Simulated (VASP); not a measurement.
# SiO2 (P1) in VASP: notebook, part 2 of 2

VASP 6.6.1. The steps go on from the part before.

### 3 Single point, PBE

INCAR reads:

```
SYSTEM = SiO2
PREC = Accurate
ENCUT = 600
EDIFF = 1E-6
ISMEAR = 0
SIGMA = 0.05
LREAL = .FALSE.
LASPH = .TRUE.
NELM = 120
ALGO = Normal
ISIF = 2
LWAVE = .FALSE.
LCHARG = .FALSE.
GGA = PE
NBANDS = 25
GGA_COMPAT = .FALSE.
```

KPOINTS reads:

```
Automatic mesh
0
G
  6 6 6
  0 0 0
```

POSCAR reads:

```
SiO2
1.0
   -2.5133693064      2.5133693064      3.6893905427
    2.5133693064     -2.5133693064      3.6893905427
    2.5133693064      2.5133693064     -3.6893905427
Si O
2 4
Direct
    0.0000000000      0.0000000000      0.0000000000
    0.7500000000      0.2500000000      0.5000000000
    0.9700544995      0.6595939186      0.8565858057
    0.3750000000      0.2170112748      0.3420112748
    0.7829887252      0.1250000000      0.1579887252
    0.8750000000      0.0329887252      0.6579887252
```

Potentials or basis: VASP PAW PBE potentials, release 64 (Si, O).

On the command line:

```
$ cat potpaw_PBE.64/Si/POTCAR potpaw_PBE.64/O/POTCAR > POTCAR
$ mpirun -np 1 vasp_std > vasp.out
```

OUTCAR:

```text
SYSTEM = SiO2
   PREC = Accurate
   ENCUT = 600
   EDIFF = 1E-6
   ISMEAR = 0
   LREAL = .FALSE.
   LASPH = .TRUE.
   NELM = 120
   ISIF = 2
   GGA = PE

 ion  position               nearest neighbor table
   1  0.000  0.000  0.000-   3 1.48   5 1.63   6 1.63   4 1.63   2 3.12   2 3.12   2 3.12   2 3.12

   2  0.750  0.250  0.500-   4 1.63   5 1.63   6 1.63   3 1.75   1 3.12   1 3.12   1 3.12   1 3.12

   3  0.970  0.660  0.857-   1 1.48   2 1.75
   4  0.375  0.217  0.342-   2 1.63   1 1.63
   5  0.783  0.125  0.158-   1 1.63   2 1.63
   6  0.875  0.033  0.658-   1 1.63   2 1.63

  LATTYP: Found a body centered tetragonal cell.
 ALAT       =     5.0267386128
 C/A-ratio  =     1.4679062616

  Lattice vectors:

 A1 = (  -2.5133693064,   2.5133693064,   3.6893905427)
 A2 = (   2.5133693064,  -2.5133693064,   3.6893905427)
 A3 = (   2.5133693064,   2.5133693064,  -3.6893905427)

Analysis of symmetry for initial positions (statically):
=====================================================================
 Subroutine PRICEL returns:
 Original cell was already a primitive cell.

 Routine SETGRP: Setting up the symmetry group for a
 body centered tetragonal supercell.

 Subroutine GETGRP returns: Found  1 space group operations
 (whereof  1 operations were pure point group operations)
 out of a pool of 16 trial point group operations.

The static configuration has the point symmetry C_1 .

Analysis of symmetry for dynamics (positions and initial velocities):
=====================================================================
 Subroutine PRICEL returns:
 Original cell was already a primitive cell.

 Routine SETGRP: Setting up the symmetry group for a
 body centered tetragonal supercell.

 Subroutine GETGRP returns: Found  1 space group operations
 (whereof  1 operations were pure point group operations)
 out of a pool of 16 trial point group operations.

The dynamic configuration has the point symmetry C_1 .

 Subroutine INISYM returns: Found  1 space group operations
 (whereof  1 operations are pure point group operations),
 and found     1 'primitive' translations

----------------------------------------------------------------------------------------

                                     Primitive cell

  volume of cell :      93.2239

  direct lattice vectors                    reciprocal lattice vectors
    -2.513369306  2.513369306  3.689390543     0.000000000  0.198936145  0.135523739
     2.513369306 -2.513369306  3.689390543     0.198936145  0.000000000  0.135523739
     2.513369306  2.513369306 -3.689390543     0.198936145  0.198936145  0.000000000

  length of vectors
     5.123051153  5.123051153  5.123051153     0.240712013  0.240712013  0.281338194

  position of ions in fractional coordinates (direct lattice)
     0.000000000  0.000000000  0.000000000
     0.750000000  0.250000000  0.500000000
     0.970054500  0.659593919  0.856585806
     0.375000000  0.217011275  0.342011275
     0.782988725  0.125000000  0.157988725
     0.875000000  0.032988725  0.657988725

  ion indices of the primitive-cell ions
   primitive index   ion index
[... 23 lines left out ...]
     0.040118669  0.040118669  0.046889699

  Shift w.r.t. Gamma in fractional coordinates (k-lattice)
     0.000000000  0.000000000  0.000000000

 Subroutine IBZKPT returns following result:
 ===========================================

 Found    112 irreducible k-points:

 Following reciprocal coordinates:
            Coordinates               Weight
  0.000000  0.000000  0.000000      1.000000
  0.166667 -0.000000  0.000000      2.000000
 -0.000000  0.166667  0.000000      2.000000
 -0.000000  0.166667 -0.166667      2.000000
  0.166667 -0.000000 -0.166667      2.000000
  0.333333 -0.000000  0.000000      2.000000
[... 16 lines left out ...]
  0.500000 -0.000000  0.166667      2.000000
 -0.333333 -0.166667  0.500000      2.000000
 [... further k-points ...]
   k-points           NKPTS =    112   k-points in BZ     NKDIM =    112   number of bands    NBANDS=     25
   number of dos      NEDOS =    301   number of ions     NIONS =      6
   total plane-waves  NPLWV =  74088
   dimension x,y,z NGX =    42 NGY =   42 NGZ =   42
   dimension x,y,z NGXF=    84 NGYF=   84 NGZF=   84
   ions per type =               2   4
   NGX,Y,Z   is equivalent  to a cutoff of  13.63, 13.63, 13.63 a.u.
   NGXF,Y,Z  is equivalent  to a cutoff of  27.26, 27.26, 27.26 a.u.
 SYSTEM =  SiO2
   PREC   = accura    normal or accurate (medium, high low for compatibility)
   ISTART =      0    job   : 0-new  1-cont  2-samecut
   ICHARG =      2    charge: 1-file 2-atom 10-const
   ISPIN  =      1    spin polarized calculation?
   LNONCOLLINEAR =      F non collinear calculations
   LSORBIT =      F    spin-orbit coupling
   LASPH  =      T    aspherical Exc in radial PAW
   ENCUT  =  600.0 eV  44.10 Ry    6.64 a.u.  10.23 10.23 10.23*2*pi/ulx,y,z
   NELM   =    120;   NELMIN=  2; NELMDL= -5     # of ELM steps
   EDIFF  = 0.1E-05   stopping-criterion for ELM
   LREAL  =      F    real-space projection
   EDIFFG = 0.1E-04   stopping-criterion for IOM
   NSW    =      0    number of steps for IOM
   IBRION =     -1    ionic relax: 0-MD 1-quasi-New 2-CG
   NFREE  =      0    steps in history (QN), initial steepest desc. (CG)
   ISIF   =      2    stress and relaxation
   ISYM   =      2    0-nonsym 1-usesym 2-fastsym
   POTIM  = 0.5000    time-step for ionic-motion
   TEBEG  =    0.0;   TEEND  =   0.0 temperature during run
   PSTRESS=    0.0 pullay stress
   NELECT =      32.0000    total number of electrons
   NUPDOWN=      -1.0000    fix difference up-down
   EMIN   =  10.00;   EMAX   =-10.00  energy-range for DOS
   EFERMI =   0.00;   METHOD = LEGACY
   ISMEAR =     0;   SIGMA  =   0.05  broadening in eV -4-tet -1-fermi 0-gaus
   EFERMI_NEDOS =   21; number of points for ismear=-14 and -15
   IALGO  =     38    algorithm
   IMIX   =      4    mixing-type and parameters
     AMIX     =   0.40;   BMIX     =  1.00
     AMIX_MAG =   1.60;   BMIX_MAG =  1.00
  volume/ion in A,a.u.               =      15.54       104.85
  Fermi-wavevector in a.u.,A,eV,Ry     =   1.146258  2.166114 17.876798  1.313908
  Thomas-Fermi vector in A             =   2.282943
   LORBIT       =      0    0 simple, 1 ext, 2 COOP (PROOUT), +10 PAW based schemes
   GGA     = PE    functional components
   LHFCALC =     F    Hartree Fock is set to
   AEXX    =    0.0000 exact exchange contribution
   IVDW    =     0    specifies the selected vdW correction
   LEPSILON=     F    determine dielectric tensor
   LRPA    =     F    only Hartree local field effects (RPA)
 non-spin polarized calculation
 Gauss-broadening in eV      SIGMA  =   0.05
  energy-cutoff  :      600.00
  volume of cell :       93.22
 maximum number of plane-waves:      3126
 NGX is ok and might be reduce to    42
   NGX = 21   NGY = 21   NGZ = 21

 number of electron      32.0000005 magnetization

 Free energy of the ion-electron system (eV)
  ---------------------------------------------------
  ext. energy  EPLUGINS =         0.00000000
  ---------------------------------------------------
  free energy    TOTEN  =       -46.85825266 eV

  energy without entropy =      -46.85825266  energy(sigma->0) =      -46.85825266

 E-fermi :  -0.3013     XC(G=0):  -7.9896

 val. band max:       -0.5592118761   @ k =   0.0000   0.0000   0.0000
 cond. band min:       5.0591507798   @ k =   0.0000   0.0000   0.0000
 fundamental gap:      5.6183626559
 Fermi energy:        -0.3012826320

 k-point     1 :       0.0000    0.0000    0.0000
  band No.  band energies     occupation
      1     -19.8142      2.00000
      2     -17.8848      2.00000
      3     -17.7418      2.00000
      4     -17.6659      2.00000
      5      -9.8328      2.00000
      6      -6.2112      2.00000
[... 661 lines left out ...]
     24      12.4379      0.00000
     25      12.6694      0.00000

 [... further k-points ...]
[... 5 lines left out ...]
  --------------------------------------------------------------------------------------
  -------------------------------------------------------------------------------------
  Total        3.4389948      0.7489098      1.9486991     -2.8993470     -2.2169385      2.4279081
  in kB       59.1037275     12.8710170     33.4910008    -49.8291575    -38.1010541     41.7268497
  external PRESSURE =      35.1552484 kB  Pullay stress =       0.0000000 kB

 VOLUME and BASIS-vectors are now :
 -----------------------------------------------------------------------------
  energy-cutoff  :      600.00
  volume of cell :       93.22
      direct lattice vectors                 reciprocal lattice vectors
    -2.513369306  2.513369306  3.689390543     0.000000000  0.198936145  0.135523739
     2.513369306 -2.513369306  3.689390543     0.198936145  0.000000000  0.135523739
     2.513369306  2.513369306 -3.689390543     0.198936145  0.198936145  0.000000000

 POSITION                                       TOTAL-FORCE (eV/Angst)
 -----------------------------------------------------------------------------------
      0.00000      0.00000      0.00000         4.513397     -1.446766      3.267126
     -0.00000      2.51337      1.84470         1.298246      0.121826      0.962940
      1.37261      2.93322      2.85213        -7.495284      1.419222     -5.494296
      0.46252      1.25668      0.92235         0.377617      0.442480      0.589222
     -1.25668      2.05085      2.76704         0.857861     -0.003788     -0.067172
     -0.46252      3.77005      0.92235         0.448163     -0.532974      0.742180
 -----------------------------------------------------------------------------------
    total drift:                                0.000405     -0.000889      0.000368

  FREE ENERGIE OF THE ION-ELECTRON SYSTEM (eV)
  ---------------------------------------------------
  free  energy   TOTEN  =       -46.8582526581 eV

  energy  without entropy=      -46.8582526581  energy(sigma->0) =      -46.85825266
```

stdout:

```text
POSCAR found type information on POSCAR SiO
 POSCAR found :  2 types and       6 ions
 scaLAPACK will be used
 LDA part: xc-table for (Slater+PW92), standard interpolation
 POSCAR, INCAR and KPOINTS ok, starting setup
 FFT: planning ... GRIDC
 FFT: planning ... GRID_SOFT
 FFT: planning ... GRID
 WAVECAR not read
 entering main loop
```

It took 6.4 min on 1 thread of Oxide Virtual Turin-like, shared host; peak memory 0.37 GiB.

What came out:

```
Free energy            : -46.8583 eV
Pressure               : 3.5 GPa
Largest force          : 9.401 eV/Å
Band gap on the k mesh : 5.62 eV
```

Forces in eV/Å, atoms in the order of the input:
```
Si   4.513 -1.447  3.267
Si   1.298  0.122  0.963
O   -7.495  1.419 -5.494
O    0.378  0.442  0.589
O    0.858 -0.004 -0.067
O    0.448 -0.533  0.742
```

Stress tensor (GPa, compression positive):
```
 5.91 -4.98  4.17
-4.98  1.29 -3.81
 4.17 -3.81  3.35
```

Caveat: the cell stands under pressure; forces of over 1 eV/Å act on the atoms, so gaps and moduli don't describe the material at rest. A k mesh can miss the band edges.
